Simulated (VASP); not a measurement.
# WS2 (P6_3/mmc) in VASP: notebook

The runs below take WS2 through single point, relaxation of cell and atoms, with LDA.

All numbers are computed with VASP 6.6.1; they aren't measurements. Logs are shortened: lines on timing, memory, paths and dates and some standing lists are left out, and cuts for length are marked.

### 1 The cell of the first run

Symmetry: P6_3/mmc, No. 194, hexagonal system. Conventional cell: a = 3.127 Å, b = 3.127 Å, c = 12.159 Å, α = 90.00°, β = 90.00°, γ = 120.00°. Within 3.2 Å of W (site symmetry -6m2) lie 6 S at 2.39 Å and 6 W at 3.13 Å. S (site symmetry 3m) has 3 W at 2.39 Å and 7 S at 3.12 to 3.13 Å within 3.2 Å.

### 2 Single point, LDA

Input file INCAR:

```
PREC = Accurate
ENCUT = 520
EDIFF = 1E-6
ISMEAR = 0
SIGMA = 0.01
LREAL = F
LASPH = T
NELM = 60
ALGO = Normal
ISIF = 2
LWAVE = F
LCHARG = T
GGA = CA
LELF = T
LVHAR = T
NBANDS = 35
```

Input file KPOINTS:

```
Automatic mesh
0
Gamma
  12 12 3
```

Input file POSCAR:

```
WS2
1.0
    3.1268208267      0.0000000000      0.0000000000
   -1.5634104133      2.7079062690      0.0000000000
    0.0000000000      0.0000000000     12.1594272449
W S
2 4
Direct
    0.3333333333      0.6666666667      0.2500000000
    0.6666666667      0.3333333333      0.7500000000
    0.3333333333      0.6666666667      0.6215377977
    0.6666666667      0.3333333333      0.1215377977
    0.3333333333      0.6666666667      0.8784622023
    0.6666666667      0.3333333333      0.3784622023
```

Potentials or basis: VASP PAW LDA potentials, release 64 (W_sv, S).

Run with:

```sh
$ cat potpaw_LDA.64/W_sv/POTCAR potpaw_LDA.64/S/POTCAR > POTCAR
$ mpirun -np 1 vasp_std > vasp.out
```

OUTCAR:

```text
PREC = Accurate
   ENCUT = 520
   EDIFF = 1E-6
   ISMEAR = 0
   LREAL = F
   LASPH = T
   NELM = 60
   ISIF = 2
   GGA = CA

 ion  position               nearest neighbor table
   1  0.333  0.667  0.250-   4 2.39   6 2.39   4 2.39   6 2.39   4 2.39   6 2.39
   2  0.667  0.333  0.750-   3 2.39   5 2.39   3 2.39   5 2.39   3 2.39   5 2.39
   3  0.333  0.667  0.622-   2 2.39   2 2.39   2 2.39
   4  0.667  0.333  0.122-   1 2.39   1 2.39   1 2.39
   5  0.333  0.667  0.878-   2 2.39   2 2.39   2 2.39
   6  0.667  0.333  0.378-   1 2.39   1 2.39   1 2.39

  LATTYP: Found a hexagonal cell.
 ALAT       =     3.1268208267
 C/A-ratio  =     3.8887508811

  Lattice vectors:

 A1 = (   3.1268208267,   0.0000000000,   0.0000000000)
 A2 = (  -1.5634104133,   2.7079062690,   0.0000000000)
 A3 = (   0.0000000000,   0.0000000000,  12.1594272449)

Analysis of symmetry for initial positions (statically):
=====================================================================
 Subroutine PRICEL returns:
 Original cell was already a primitive cell.

 Routine SETGRP: Setting up the symmetry group for a
 hexagonal supercell.

 Subroutine GETGRP returns: Found 24 space group operations
 (whereof 12 operations were pure point group operations)
 out of a pool of 24 trial point group operations.

The static configuration has the point symmetry D_3d.
 The point group associated with its full space group is D_6h.

Analysis of symmetry for dynamics (positions and initial velocities):
=====================================================================
 Subroutine PRICEL returns:
 Original cell was already a primitive cell.

 Routine SETGRP: Setting up the symmetry group for a
 hexagonal supercell.

 Subroutine GETGRP returns: Found 24 space group operations
 (whereof 12 operations were pure point group operations)
 out of a pool of 24 trial point group operations.

The dynamic configuration has the point symmetry D_3d.
 The point group associated with its full space group is D_6h.

 Subroutine INISYM returns: Found 24 space group operations
 (whereof 12 operations are pure point group operations),
 and found     1 'primitive' translations

----------------------------------------------------------------------------------------

                                     Primitive cell

  volume of cell :     102.9555

  direct lattice vectors                    reciprocal lattice vectors
     3.126820827  0.000000000  0.000000000     0.319813656  0.184644500  0.000000000
    -1.563410413  2.707906269  0.000000000     0.000000000  0.369289001  0.000000000
     0.000000000  0.000000000 12.159427245     0.000000000  0.000000000  0.082240716

  length of vectors
     3.126820827  3.126820827 12.159427245     0.369289001  0.369289001  0.082240716

  position of ions in fractional coordinates (direct lattice)
     0.333333333  0.666666667  0.250000000
     0.666666667  0.333333333  0.750000000
     0.333333333  0.666666667  0.621537798
     0.666666667  0.333333333  0.121537798
     0.333333333  0.666666667  0.878462202
     0.666666667  0.333333333  0.378462202

  ion indices of the primitive-cell ions
   primitive index   ion index
                 1           1
                 2           2
                 3           3
                 4           4
                 5           5
                 6           6

----------------------------------------------------------------------------------------

 KPOINTS: Automatic mesh

Automatic generation of k-mesh.
 Grid dimensions read from file:
 generate k-points for:   12   12    3

 Generating k-lattice:

  Cartesian coordinates                     Fractional coordinates (reciprocal lattice)
     0.026651138  0.015387042  0.000000000     0.083333333 -0.000000000  0.000000000
     0.000000000  0.030774083  0.000000000     0.000000000  0.083333333  0.000000000
     0.000000000  0.000000000  0.027413572     0.000000000  0.000000000  0.333333333

  Length of vectors
     0.030774083  0.030774083  0.027413572

  Shift w.r.t. Gamma in fractional coordinates (k-lattice)
     0.000000000  0.000000000  0.000000000

 Subroutine IBZKPT returns following result:
 ===========================================

 Found     38 irreducible k-points:

 Following reciprocal coordinates:
            Coordinates               Weight
  0.000000  0.000000  0.000000      1.000000
  0.083333  0.000000  0.000000      6.000000
  0.166667 -0.000000  0.000000      6.000000
  0.250000  0.000000  0.000000      6.000000
  0.333333 -0.000000  0.000000      6.000000
  0.416667 -0.000000  0.000000      6.000000
[... 16 lines left out ...]
  0.250000  0.000000  0.333333     12.000000
  0.333333 -0.000000  0.333333     12.000000
 [... further k-points ...]
   k-points           NKPTS =     38   k-points in BZ     NKDIM =     38   number of bands    NBANDS=     35
   number of dos      NEDOS =    301   number of ions     NIONS =      6
   total plane-waves  NPLWV =  51840
   dimension x,y,z NGX =    24 NGY =   24 NGZ =   90
   dimension x,y,z NGXF=    48 NGYF=   48 NGZF=  180
   ions per type =               2   4
   NGX,Y,Z   is equivalent  to a cutoff of  12.76, 12.76, 12.30 a.u.
   NGXF,Y,Z  is equivalent  to a cutoff of  25.52, 25.52, 24.61 a.u.
 SYSTEM =  unknown system
   PREC   = accura    normal or accurate (medium, high low for compatibility)
   ISTART =      0    job   : 0-new  1-cont  2-samecut
   ICHARG =      2    charge: 1-file 2-atom 10-const
   ISPIN  =      1    spin polarized calculation?
   LNONCOLLINEAR =      F non collinear calculations
   LSORBIT =      F    spin-orbit coupling
   LASPH  =      T    aspherical Exc in radial PAW
   ENCUT  =  520.0 eV  38.22 Ry    6.18 a.u.   5.81  5.81 22.61*2*pi/ulx,y,z
   NELM   =     60;   NELMIN=  2; NELMDL= -5     # of ELM steps
   EDIFF  = 0.1E-05   stopping-criterion for ELM
   LREAL  =      F    real-space projection
   EDIFFG = 0.1E-04   stopping-criterion for IOM
   NSW    =      0    number of steps for IOM
   IBRION =     -1    ionic relax: 0-MD 1-quasi-New 2-CG
   NFREE  =      0    steps in history (QN), initial steepest desc. (CG)
   ISIF   =      2    stress and relaxation
   ISYM   =      2    0-nonsym 1-usesym 2-fastsym
   POTIM  = 0.5000    time-step for ionic-motion
   TEBEG  =    0.0;   TEEND  =   0.0 temperature during run
   PSTRESS=    0.0 pullay stress
   NELECT =      52.0000    total number of electrons
   NUPDOWN=      -1.0000    fix difference up-down
   EMIN   =  10.00;   EMAX   =-10.00  energy-range for DOS
   EFERMI =   0.00;   METHOD = LEGACY
   ISMEAR =     0;   SIGMA  =   0.01  broadening in eV -4-tet -1-fermi 0-gaus
   EFERMI_NEDOS =   21; number of points for ismear=-14 and -15
   IALGO  =     38    algorithm
   IMIX   =      4    mixing-type and parameters
     AMIX     =   0.40;   BMIX     =  1.00
     AMIX_MAG =   1.60;   BMIX_MAG =  1.00
  volume/ion in A,a.u.               =      17.16       115.80
  Fermi-wavevector in a.u.,A,eV,Ry     =   1.303745  2.463721 23.126521  1.699751
  Thomas-Fermi vector in A             =   2.434727
   LORBIT       =      0    0 simple, 1 ext, 2 COOP (PROOUT), +10 PAW based schemes
   GGA     = CA    functional components
   LHFCALC =     F    Hartree Fock is set to
   AEXX    =    0.0000 exact exchange contribution
   IVDW    =     0    specifies the selected vdW correction
   LEPSILON=     F    determine dielectric tensor
   LRPA    =     F    only Hartree local field effects (RPA)
 non-spin polarized calculation
 Gauss-broadening in eV      SIGMA  =   0.01
  energy-cutoff  :      520.00
  volume of cell :      102.96
 maximum number of plane-waves:      2790
 NGX is ok and might be reduce to    24
   NGX = 11   NGY = 11   NGZ = 45

 number of electron      51.9999994 magnetization

 Free energy of the ion-electron system (eV)
  ---------------------------------------------------
  ext. energy  EPLUGINS =         0.00000000
  ---------------------------------------------------
  free energy    TOTEN  =       -52.52601490 eV

  energy without entropy =      -52.52601490  energy(sigma->0) =      -52.52601490

 E-fermi :   7.8423     XC(G=0): -11.4196

 val. band max:        7.7755520333   @ k =   0.0000   0.0000   0.0000
 cond. band min:       8.6282943032   @ k =   0.1667   0.1667   0.0000
 fundamental gap:      0.8527422699
 Fermi energy:         7.8422664923

 k-point     1 :       0.0000    0.0000    0.0000
  band No.  band energies     occupation
      1     -66.3751      2.00000
      2     -66.3751      2.00000
      3     -30.9375      2.00000
      4     -30.9374      2.00000
      5     -30.7169      2.00000
      6     -30.7169      2.00000
[... 27 lines left out ...]
     34      10.3926      0.00000
     35      12.6145      0.00000

 k-point     2 :       0.0833    0.0000    0.0000
  band No.  band energies     occupation
      1     -66.3736      2.00000
      2     -66.3736      2.00000
      3     -30.9323      2.00000
      4     -30.9322      2.00000
      5     -30.7454      2.00000
      6     -30.7454      2.00000
[... 27 lines left out ...]
     34      10.3564      0.00000
     35      13.1773      0.00000

 k-point     3 :       0.1667   -0.0000    0.0000
  band No.  band energies     occupation
      1     -66.3695      2.00000
      2     -66.3694      2.00000
      3     -30.9181      2.00000
      4     -30.9181      2.00000
      5     -30.8226      2.00000
      6     -30.8226      2.00000
[... 27 lines left out ...]
     34      10.9202      0.00000
     35      14.2863      0.00000
[... 723 lines left out ...]
 k-point    23 :       0.2500    0.0000    0.3333
  band No.  band energies     occupation
      1     -66.3638      2.00000
      2     -66.3638      2.00000
      3     -30.9264      2.00000
      4     -30.9264      2.00000
      5     -30.8987      2.00000
      6     -30.8987      2.00000
[... 27 lines left out ...]
     34      11.4468      0.00000
     35      14.4422      0.00000

 k-point    24 :       0.3333   -0.0000    0.3333
  band No.  band energies     occupation
      1     -66.3582      2.00000
      2     -66.3582      2.00000
      3     -31.0284      2.00000
      4     -31.0284      2.00000
      5     -30.8792      2.00000
      6     -30.8792      2.00000
[... 27 lines left out ...]
     34      11.8448      0.00000
     35      13.5482      0.00000

 [... further k-points ...]

------------------------ aborting loop because EDIFF is reached ----------------------------------------

  FORCE on cell =-STRESS in cart. coord.  units (eV):
  Direction    XX          YY          ZZ          XY          YZ          ZX
  --------------------------------------------------------------------------------------
  -------------------------------------------------------------------------------------
  Total        0.2634581      0.2634581      0.2662468      0.0000000      0.0000000     -0.0000000
  in kB        4.0998925      4.0998925      4.1432897      0.0000000      0.0000000     -0.0000000
  external PRESSURE =       4.1143582 kB  Pullay stress =       0.0000000 kB

 VOLUME and BASIS-vectors are now :
 -----------------------------------------------------------------------------
  energy-cutoff  :      520.00
  volume of cell :      102.96
      direct lattice vectors                 reciprocal lattice vectors
     3.126820827  0.000000000  0.000000000     0.319813656  0.184644500  0.000000000
    -1.563410413  2.707906269  0.000000000     0.000000000  0.369289001  0.000000000
     0.000000000  0.000000000 12.159427245     0.000000000  0.000000000  0.082240716

 POSITION                                       TOTAL-FORCE (eV/Angst)
 -----------------------------------------------------------------------------------
     -0.00000      1.80527      3.03986         0.000000      0.000000     -0.000000
      1.56341      0.90264      9.11957        -0.000000     -0.000000     -0.000000
     -0.00000      1.80527      7.55754         0.000000     -0.000000     -0.047909
      1.56341      0.90264      1.47783        -0.000000      0.000000     -0.047909
     -0.00000      1.80527     10.68160         0.000000      0.000000      0.047909
      1.56341      0.90264      4.60188        -0.000000     -0.000000      0.047909
 -----------------------------------------------------------------------------------
    total drift:                                0.000000     -0.000000      0.000000

  FREE ENERGIE OF THE ION-ELECTRON SYSTEM (eV)
  ---------------------------------------------------
  free  energy   TOTEN  =       -52.5260148973 eV

  energy  without entropy=      -52.5260148973  energy(sigma->0) =      -52.52601490
```

It took 58 s on 1 thread of AMD EPYC 9R45 (Zen 5), shared host; peak memory 0.21 GiB.

Results:

```yaml
Free_energy: -52.5260 eV
Pressure: 0.4 GPa
Largest_force: 0.048 eV/Å
Band_gap_on_the_k_mesh: 0.85 eV (least direct gap 1.89 eV)
```

Forces in eV/Å, atoms in the order of the input:
```
W    0.000  0.000  0.000
W    0.000  0.000  0.000
S    0.000  0.000 -0.048
S    0.000  0.000 -0.048
S    0.000  0.000  0.048
S    0.000  0.000  0.048
```

Levels at points of the mesh, in eV from the valence-band top:
| k point | band 22 | band 23 | band 24 | band 25 | band 26 | band 27 | band 28 | band 29 | band 30 | band 31 |
| --- | --- | --- | --- | --- | --- | --- | --- | --- | --- | --- |
| (0.00, 0.00, 0.00) | -2.24 | -2.24 | -1.45 | -1.40 | 0.00 | 2.32 | 2.32 | 2.33 | 2.33 | 2.40 |
| (0.50, 0.00, 0.00) | -2.81 | -1.97 | -1.78 | -1.73 | -1.59 | 2.33 | 2.38 | 2.55 | 2.94 | 3.06 |

Caveat: spin-orbit coupling is left out, which moves the levels of the heavy elements; an odd mesh through Γ misses points on the zone boundary, where band edges can lie.

### 3 Relaxation of cell and atoms, LDA

This run uses another cell than the first one, of 18.24 Å³/atom.

Input file INCAR:

```
PREC = Accurate
ENCUT = 600
EDIFF = 1E-7
ISMEAR = 0
SIGMA = 0.01
LREAL = False
LASPH = True
NELM = 60
ALGO = Normal
ISIF = 3
LWAVE = False
LCHARG = False
GGA = CA
IBRION = 2
NSW = 80
EDIFFG = -0.001
```

Input file KPOINTS:

```
regular mesh
0
Gamma
  12 12 3
```

Input file POSCAR:

```
WS2
1.0
    3.1800000000      0.0000000000      0.0000000000
   -1.5900000000      2.7539607840      0.0000000000
    0.0000000000      0.0000000000     12.5000000000
W S
2 4
Direct
    0.3333333333      0.6666666667      0.2500000000
    0.6666666667      0.3333333333      0.7500000000
    0.3333333333      0.6666666667      0.6250000000
    0.6666666667      0.3333333333      0.1250000000
    0.3333333333      0.6666666667      0.8750000000
    0.6666666667      0.3333333333      0.3750000000
```

Potentials or basis: VASP PAW LDA potentials, release 64 (W_sv, S).

Run with:

```sh
$ cat potpaw_LDA.64/W_sv/POTCAR potpaw_LDA.64/S/POTCAR > POTCAR
$ mpirun -np 1 vasp_std > vasp.out
```

Wall time 15 min (1 thread of AMD EPYC 9R45 (Zen 5), shared host); peak memory 0.28 GiB.

It converged, with:

| Quantity | Value |
| --- | --- |
| Free energy | -52.5290 eV |
| Relaxed volume | 17.19 Å³/atom |
| Relaxed cell | a = 3.130 Å, b = 3.130 Å, c = 12.160 Å, α = 90.00°, β = 90.00°, γ = 120.00° |
| Space group after relaxing (to 0.1 Å) | P6_3/mmc (No. 194) |
| Energy gained by relaxing | 12.6 meV/atom |
| Ionic steps | 16 |
| Pressure after relaxing | 0.0 GPa |
| Band gap on the k mesh | 0.85 eV (least direct gap 1.88 eV) |

Step by step:
```
step  energy change (eV)  largest force (eV/Å)  pressure (GPa)  volume (Å³)
   1              0.0000                0.3131           -5.23       109.47
   2              0.1990                1.6071           12.78       100.30
   3             -0.0568                0.2461           -0.20       106.42
   4             -0.0569                0.2578           -0.09       106.36
   5             -0.0666                0.0310           -0.10       105.63
   6             -0.0667                0.0555           -0.10       105.71
   7             -0.0678                0.0527           -0.10       105.53
   8             -0.0708                0.0445           -0.08       104.99
   9             -0.0747                0.0288           -0.01       103.92
  10             -0.0717                0.0044            0.30       101.77
  11             -0.0755                0.0289            0.10       103.28
  12             -0.0755                0.0267            0.12       103.15
  13             -0.0711                0.2099           -1.36       103.51
  14             -0.0755                0.0010           -0.04       103.19
  15             -0.0755                0.0042            0.11       103.05
  16             -0.0756                0.0004            0.00       103.15
```

Final structure:
```
W S
1.0
     3.12976    0.00000    0.00000
    -1.56488    2.71045    0.00000
     0.00000    0.00000   12.15991
W S
2 4
Direct
  0.33333 0.66667 0.25000
  0.66667 0.33333 0.75000
  0.33333 0.66667 0.62145
  0.66667 0.33333 0.12145
  0.33333 0.66667 0.87855
  0.66667 0.33333 0.37855
```

Levels at points of the mesh, in eV from the valence-band top:
```tsv
k point	band 23	band 24	band 25	band 26	band 27	band 28	band 29	band 30
(0.00, 0.00, 0.00)	-2.24	-1.44	-1.39	0.00	2.31	2.31	2.32	2.32
(0.50, 0.00, 0.00)	-1.97	-1.78	-1.73	-1.58	2.32	2.37	2.54	2.93
```

Caveat: spin-orbit coupling is left out, which moves the levels of the heavy elements; an odd mesh through Γ misses points on the zone boundary, where band edges can lie. Zero-point motion and thermal expansion aren't in these numbers.
